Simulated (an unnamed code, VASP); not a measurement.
## Two plane-wave programs on NaC3

```xyz
8
Lattice="2.6023 -5.1722 0.0000 2.6023 5.1722 0.0000 0.0000 0.0000 3.6706" Properties=species:S:1:pos:R:3 pbc="T T T"
Na    2.6023   -1.5547    0.9177
Na    2.6023    1.5547    2.7530
C     2.6023    4.7971    0.9177
C     2.6023   -4.7971    2.7530
C     0.7119    1.0115    0.9177
C     4.4926   -1.0115    2.7530
C     0.7119   -1.0115    2.7530
C     4.4926    1.0115    0.9177
```

Alike in both runs: functional PBE; k mesh 4 × 4 × 6; occupations gaussian, width 0.1 eV; no spin polarisation.

The unnamed code relaxed the structure, and its values are those at the end. VASP's run is a single point on that final structure, the one shown.

```csv
,VASP,unnamed code
version,VASP 6.6.1,unnamed code
potentials or method,"VASP PAW PBE potentials, release 64 (Na_sv, C_h)","scalar-relativistic, plane waves, PAW"
plane-wave cutoff (eV),1300,420
valence electrons in the cell,42,42
```

|  | VASP | unnamed code | unnamed code less VASP |
| --- | --- | --- | --- |
| gap on the k mesh at the Fermi level (eV) | none | none | - |
| pressure (GPa) | 0.0 | 0.0 | -0.02 |
| rms of the force components (eV/Å) | 0.004 | 0.004 | 0.0000 |

A gap of «none» marks a metal or a gap that the smearing closes.

Run times:

|  | unnamed code | VASP |
| --- | --- | --- |
| wall time | 112 s | not given |
| run on | 1 thread | 1 core |
| processor | Arm Neoverse V1 | Intel Xeon Platinum 8488C (Sapphire Rapids) |
| launch command | `dft run input.yaml --threads 1 --pin off --max-ram 2560MiB --backend cpu --events-out ev --progress --plain --runs-dir out` | `mpirun -np 1 vasp_std > vasp.out` |

Each run was timed once on a host shared with other jobs, which can slow it. The unnamed code's time covers its whole relaxation, of 25 steps. The unnamed code was a development build. These times show the scale of the cost.
